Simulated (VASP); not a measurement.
Set up this calculation in VASP 6.6.1, as the native input.

- Task: single point
- Functional: PBE
- Dispersion: D3(BJ)
- Potentials or basis: VASP PAW PBE potentials, release 64 (Cl)
- Cutoff: 520 eV
- k mesh: 7 × 7 × 4
- Occupations: fermi-dirac, width 0.05 eV
- Spin: no spin polarisation
- Dipole correction: no
- Further INCAR settings: ALGO = Normal; EDIFF = 1e-07; NBANDS = 22

The structure of Cl lies in POSCAR:

```
Cl
1.0
    3.3123108673     -2.0418587378      0.0000000000
    3.3123108673      2.0418587378      0.0000000000
    0.0000000000      0.0000000000      8.1032560456
Cl
4
Direct
    0.3759813080      0.6240186920      0.3912537072
    0.1240186920      0.8759813080      0.8912537072
    0.6240186920      0.3759813080      0.6087462928
    0.8759813080      0.1240186920      0.1087462928
```

One way to write it, as run:

INCAR

```
SYSTEM = Cl
  PREC = Accurate
  ENCUT = 520
  EDIFF = 1E-7
  ISMEAR = -1
  SIGMA = 0.05
  LREAL = .False.
  LASPH = .True.
  NELM = 100
  ALGO = Normal
  ISIF = 2
  LWAVE = .False.
  LCHARG = .True.
  GGA = PE
  IVDW = 12
  LELF = .True.
  LVHAR = .True.
  NBANDS = 22
```

KPOINTS

```
regular mesh
0
Gamma
  7 7 4
  0 0 0
```

Potentials or basis: VASP PAW PBE potentials, release 64 (Cl).

Run with:

```bash
$ cat potpaw_PBE.64/Cl/POTCAR > POTCAR
$ mpirun -np 1 vasp_std > vasp.out
```

It gave:

- Pressure: -0.4 GPa
- Largest force: 0.179 eV/Å
- Band gap on the k mesh: 2.24 eV
- Dispersion energy per atom: -0.161 eV

Caveat: three body term missing.

Run time: 42 s on 1 thread of AMD EPYC 9R45 96-Core Processor (Zen 5), with other jobs on the host, peak memory 0.23 GiB.
